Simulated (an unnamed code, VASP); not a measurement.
SiRu2: VASP beside the unnamed code

```
CELL_PARAMETERS angstrom
-2.83534 2.83534 2.41678
2.83534 -2.83534 2.41678
2.83534 2.83534 -2.41678
ATOMIC_POSITIONS crystal
Ru 0.84194 0.65806 0.50000
Ru 0.34194 0.84194 0.18388
Ru 0.15806 0.34194 0.50000
Ru 0.65806 0.15806 0.81612
Si 0.75000 0.75000 0.00000
Si 0.25000 0.25000 0.00000
```

Alike in both runs: functional PBEsol; k mesh 10 × 10 × 10; occupations gaussian, width 0.1 eV; no spin polarisation.

The unnamed code relaxed the structure, and its values are those at the end. VASP's run is a single point on that final structure, the one shown.

|  | VASP | unnamed code |
| --- | --- | --- |
| version | VASP 6.6.1 | unnamed code |
| potentials or method | VASP PAW PBE potentials, release 64 (Ru_pv, Si) | scalar-relativistic, plane waves, PAW |
| plane-wave cutoff (eV) | 520 | 420 |
| valence electrons in the cell | 64 | 72 |

|  | VASP | unnamed code | unnamed code less VASP |
| --- | --- | --- | --- |
| gap on the k mesh at the Fermi level (eV) | none | none | - |
| pressure (GPa) | 0.2 | 0.0 | -0.18 |
| rms of the force components (eV/Å) | 0.004 | 0.001 | -0.0028 |

VASP's potentials were made for PBE, not for PBEsol. A gap of «none» marks a metal or a gap that the smearing closes. With one functional, cell and mesh, what is left measures potentials, basis and numerics. VASP's potentials hold 64 valence electrons a cell and the unnamed code's 72, so a difference there can come from the potentials and not from the codes.

Cost of the runs:

|  | VASP | unnamed code |
| --- | --- | --- |
| wall time | not given | 55 s |
| run on | 1 core | 1 thread |
| processor | Intel Xeon Platinum 8259CL (Skylake/Cascade Lake) | Arm Neoverse V2 |
| launch command | `mpirun -np 1 vasp_std > vasp.out` | `dft run input.yaml --threads 1 --pin off --max-ram 2560MiB --backend cpu --events-out ev --progress --plain --runs-dir out` |

Each time is that of a single run on a host shared with other jobs, which can slow it. The unnamed code's time covers its whole relaxation, of 3 steps. The unnamed code was a development build. These times show the scale of the cost.
